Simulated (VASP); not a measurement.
# SiB6 (Im-3m) in VASP: single point with PBE

Aim: the single point of SiB6 with PBE.

Everything below comes from runs of VASP 6.6.1. Logs are shortened: lines on timing, memory, paths and dates and some standing lists are left out, and cuts for length are marked.

## Step 1: The cell of the first run

It takes space group Im-3m (No. 229, cubic). Conventional cell: a = 5.589 Å, b = 5.589 Å, c = 5.589 Å, α = 90.00°, β = 90.00°, γ = 90.00°. Si (site symmetry m-3m) has 6 B at 2.01 Å within 2.7 Å. B (site symmetry 4mm) has 1 B at 1.57 Å and 1 Si at 2.01 Å within 2.1 Å.

## Step 2: Single point, PBE

INCAR reads:

```
PREC     = Accurate       # precision mode
ENCUT    = 500            # plane-wave cutoff, eV
EDIFF    = 1E-6           # SCF threshold, eV
ISMEAR   = 0              # smearing method
SIGMA    = 0.2            # smearing width, eV
LREAL    = False          # projectors in reciprocal space
LASPH    = True           # aspherical terms in the spheres
NELM     = 120            # most SCF steps
ALGO     = Normal         # electronic algorithm
ISIF     = 2              # what is computed and relaxed
LWAVE    = False          # write WAVECAR
LCHARG   = False          # write CHGCAR
GGA      = PE             # functional
NBANDS   = 20             # bands
GGA_COMPAT= False
```

KPOINTS reads:

```
regular mesh
0
Gamma
  4 4 4
```

POSCAR reads:

```
SiB6
1.0
   -2.7945562572      2.7945562572      2.7945562572
    2.7945562572     -2.7945562572      2.7945562572
    2.7945562572      2.7945562572     -2.7945562572
Si B
1 6
Direct
    0.0000000000      0.0000000000      0.0000000000
    0.0000000000      0.3598776810      0.3598776810
    0.0000000000      0.6401223190      0.6401223190
    0.3598776810      0.0000000000      0.3598776810
    0.6401223190      0.0000000000      0.6401223190
    0.3598776810      0.3598776810      0.0000000000
    0.6401223190      0.6401223190      0.0000000000
```

Potentials or basis: VASP PAW PBE potentials, release 64 (Si, B).

Command:

```console
> cat potpaw_PBE.64/Si/POTCAR potpaw_PBE.64/B/POTCAR > POTCAR
> mpirun -np 1 vasp_std > vasp.out
```

OUTCAR:

```text
PREC = Accurate
   ENCUT = 500
   EDIFF = 1E-6
   ISMEAR = 0
   LREAL = False
   LASPH = True
   NELM = 120
   ISIF = 2
   GGA = PE

 ion  position               nearest neighbor table
   1  0.000  0.000  0.000-   2 2.01   3 2.01   4 2.01   5 2.01   6 2.01   7 2.01
   2  0.000  0.360  0.360-   3 1.57   1 2.01
   3  0.000  0.640  0.640-   2 1.57   1 2.01
   4  0.360  0.000  0.360-   5 1.57   1 2.01
   5  0.640  0.000  0.640-   4 1.57   1 2.01
   6  0.360  0.360  0.000-   7 1.57   1 2.01
   7  0.640  0.640  0.000-   6 1.57   1 2.01

  LATTYP: Found a body centered cubic cell.
 ALAT       =     5.5891125144

  Lattice vectors:

 A1 = (  -2.7945562572,   2.7945562572,   2.7945562572)
 A2 = (   2.7945562572,  -2.7945562572,   2.7945562572)
 A3 = (   2.7945562572,   2.7945562572,  -2.7945562572)

Analysis of symmetry for initial positions (statically):
=====================================================================
 Subroutine PRICEL returns:
 Original cell was already a primitive cell.

 Routine SETGRP: Setting up the symmetry group for a
 body centered cubic supercell.

 Subroutine GETGRP returns: Found 48 space group operations
 (whereof 48 operations were pure point group operations)
 out of a pool of 48 trial point group operations.

The static configuration has the point symmetry O_h .

Analysis of symmetry for dynamics (positions and initial velocities):
=====================================================================
 Subroutine PRICEL returns:
 Original cell was already a primitive cell.

 Routine SETGRP: Setting up the symmetry group for a
 body centered cubic supercell.

 Subroutine GETGRP returns: Found 48 space group operations
 (whereof 48 operations were pure point group operations)
 out of a pool of 48 trial point group operations.

The dynamic configuration has the point symmetry O_h .

 Subroutine INISYM returns: Found 48 space group operations
 (whereof 48 operations are pure point group operations),
 and found     1 'primitive' translations

----------------------------------------------------------------------------------------

                                     Primitive cell

  volume of cell :      87.2968
[... 81 lines left out ...]
   NELM   =    120;   NELMIN=  2; NELMDL= -5     # of ELM steps
   EDIFF  = 0.1E-05   stopping-criterion for ELM
   LREAL  =      F    real-space projection
   EDIFFG = 0.1E-04   stopping-criterion for IOM
   NSW    =      0    number of steps for IOM
   IBRION =     -1    ionic relax: 0-MD 1-quasi-New 2-CG
   NFREE  =      0    steps in history (QN), initial steepest desc. (CG)
   ISIF   =      2    stress and relaxation
   ISYM   =      2    0-nonsym 1-usesym 2-fastsym
   POTIM  = 0.5000    time-step for ionic-motion
   TEBEG  =    0.0;   TEEND  =   0.0 temperature during run
   PSTRESS=    0.0 pullay stress
   NELECT =      22.0000    total number of electrons
   NUPDOWN=      -1.0000    fix difference up-down
   EMIN   =  10.00;   EMAX   =-10.00  energy-range for DOS
   EFERMI =   0.00;   METHOD = LEGACY
   ISMEAR =     0;   SIGMA  =   0.20  broadening in eV -4-tet -1-fermi 0-gaus
   EFERMI_NEDOS =   21; number of points for ismear=-14 and -15
   IALGO  =     38    algorithm
   IMIX   =      4    mixing-type and parameters
     AMIX     =   0.40;   BMIX     =  1.00
     AMIX_MAG =   1.60;   BMIX_MAG =  1.00
  volume/ion in A,a.u.               =      12.47        84.16
  Fermi-wavevector in a.u.,A,eV,Ry     =   1.034069  1.954107 14.548693  1.069299
  Thomas-Fermi vector in A             =   2.168346
   LORBIT       =      0    0 simple, 1 ext, 2 COOP (PROOUT), +10 PAW based schemes
   GGA     = PE    functional components
   LHFCALC =     F    Hartree Fock is set to
   AEXX    =    0.0000 exact exchange contribution
   IVDW    =     0    specifies the selected vdW correction
   LEPSILON=     F    determine dielectric tensor
   LRPA    =     F    only Hartree local field effects (RPA)
 non-spin polarized calculation
 Gauss-broadening in eV      SIGMA  =   0.20
  energy-cutoff  :      500.00
  volume of cell :       87.30
 maximum number of plane-waves:      2234
   NGX = 17   NGY = 17   NGZ = 17

 number of electron      22.0000000 magnetization

 Free energy of the ion-electron system (eV)
  ---------------------------------------------------
  ext. energy  EPLUGINS =         0.00000000
  ---------------------------------------------------
  free energy    TOTEN  =       -33.08169365 eV

  energy without entropy =      -32.99810533  energy(sigma->0) =      -33.03989949

 E-fermi :   3.3652     XC(G=0):  -9.8318

 val. band max:        3.2306841981   @ k =   0.5000   0.0000   0.0000
 cond. band min:       3.4622811818   @ k =   0.0000   0.0000   0.0000
 fundamental gap:      0.2315969837
 Fermi energy:         3.3651647136

 k-point     1 :       0.0000    0.0000    0.0000
  band No.  band energies     occupation
      1      -8.7161      2.00000
      2      -3.8708      2.00000
      3      -3.2227      2.00000
      4      -3.2227      2.00000
      5      -1.8903      2.00000
      6      -1.8903      2.00000
[... 173 lines left out ...]
     19      10.5060      0.00000
     20      10.5061      0.00000

------------------------ aborting loop because EDIFF is reached ----------------------------------------

  FORCE on cell =-STRESS in cart. coord.  units (eV):
  Direction    XX          YY          ZZ          XY          YZ          ZX
  --------------------------------------------------------------------------------------
  -------------------------------------------------------------------------------------
  Total        0.0698488      0.0698488      0.0698488      0.0000000     -0.0000000      0.0000000
  in kB        1.2819498      1.2819498      1.2819498      0.0000000     -0.0000000      0.0000000
  external PRESSURE =       1.2819498 kB  Pullay stress =       0.0000000 kB

 VOLUME and BASIS-vectors are now :
 -----------------------------------------------------------------------------
  energy-cutoff  :      500.00
  volume of cell :       87.30
      direct lattice vectors                 reciprocal lattice vectors
    -2.794556257  2.794556257  2.794556257     0.000000000  0.178919282  0.178919282
     2.794556257 -2.794556257  2.794556257     0.178919282  0.000000000  0.178919282
     2.794556257  2.794556257 -2.794556257     0.178919282  0.178919282  0.000000000

 POSITION                                       TOTAL-FORCE (eV/Angst)
 -----------------------------------------------------------------------------------
      0.00000      0.00000      0.00000        -0.000000     -0.000000     -0.000000
      2.01140      0.00000      0.00000        -0.030443     -0.000000      0.000000
      3.57772      0.00000      0.00000         0.030443     -0.000000      0.000000
      0.00000      2.01140      0.00000        -0.000000     -0.030443      0.000000
      0.00000      3.57772      0.00000        -0.000000      0.030443      0.000000
      0.00000      0.00000      2.01140        -0.000000     -0.000000     -0.030443
      0.00000      0.00000      3.57772        -0.000000     -0.000000      0.030443
 -----------------------------------------------------------------------------------
    total drift:                               -0.000000      0.000000      0.000000

  FREE ENERGIE OF THE ION-ELECTRON SYSTEM (eV)
  ---------------------------------------------------
  free  energy   TOTEN  =       -33.0816936524 eV

  energy  without entropy=      -32.9981053319  energy(sigma->0) =      -33.03989949
```

OSZICAR:

```text
N       E                     dE             d eps       ncg     rms          rms(c)
DAV:   1     0.371078090214E+02    0.37108E+02   -0.90074E+03   320   0.894E+02
DAV:   2    -0.314982562587E+02   -0.68606E+02   -0.65364E+02   440   0.155E+02
DAV:   3    -0.349088417014E+02   -0.34106E+01   -0.33227E+01   384   0.302E+01
DAV:   4    -0.349479591938E+02   -0.39117E-01   -0.38923E-01   420   0.333E+00
DAV:   5    -0.349485063645E+02   -0.54717E-03   -0.54691E-03   420   0.366E-01    0.100E+01
DAV:   6    -0.335464135823E+02    0.14021E+01   -0.11588E+00   324   0.455E+00    0.555E+00
DAV:   7    -0.330767012801E+02    0.46971E+00   -0.12130E+00   336   0.511E+00    0.789E-01
DAV:   8    -0.330814921034E+02   -0.47908E-02   -0.70799E-02   416   0.135E+00    0.356E-01
DAV:   9    -0.330817625126E+02   -0.27041E-03   -0.21000E-03   356   0.250E-01    0.119E-01
DAV:  10    -0.330816962140E+02    0.66299E-04   -0.77143E-04   376   0.117E-01    0.585E-02
DAV:  11    -0.330816962621E+02   -0.48112E-07   -0.10850E-04   368   0.511E-02    0.162E-02
DAV:  12    -0.330816938470E+02    0.24151E-05   -0.71227E-06   384   0.137E-02    0.182E-03
DAV:  13    -0.330816936524E+02    0.19467E-06   -0.79553E-07   204   0.440E-03
   1 F= -.33081694E+02 E0= -.33039899E+02  d E =-.835883E-01
```

stdout:

```text
POSCAR found type information on POSCAR SiB
 POSCAR found :  2 types and       7 ions
 scaLAPACK will be used
 LDA part: xc-table for (Slater+PW92), standard interpolation
 POSCAR, INCAR and KPOINTS ok, starting setup
 FFT: planning ... GRIDC
 FFT: planning ... GRID_SOFT
 FFT: planning ... GRID
 WAVECAR not read
 entering main loop
```

Run time: 24 s. Hardware: 1 thread of Intel Xeon 8259CL, shared host; peak memory 0.19 GiB.

Results:

```yaml
Free_energy: -33.0817 eV
Pressure: 0.1 GPa
Largest_force: 0.030 eV/Å
Band_gap_on_the_k_mesh: zero (band 11 reaches 3.94 eV, above the bottom of band 12 at 2.28 eV)
```

Forces on the atoms (eV/Å):
```
Si   0.000  0.000  0.000
B   -0.030  0.000  0.000
B    0.030  0.000  0.000
B    0.000 -0.030  0.000
B    0.000  0.030  0.000
B    0.000  0.000 -0.030
B    0.000  0.000  0.030
```

Caveat: the k points lie up to 0.40 Å⁻¹ apart.
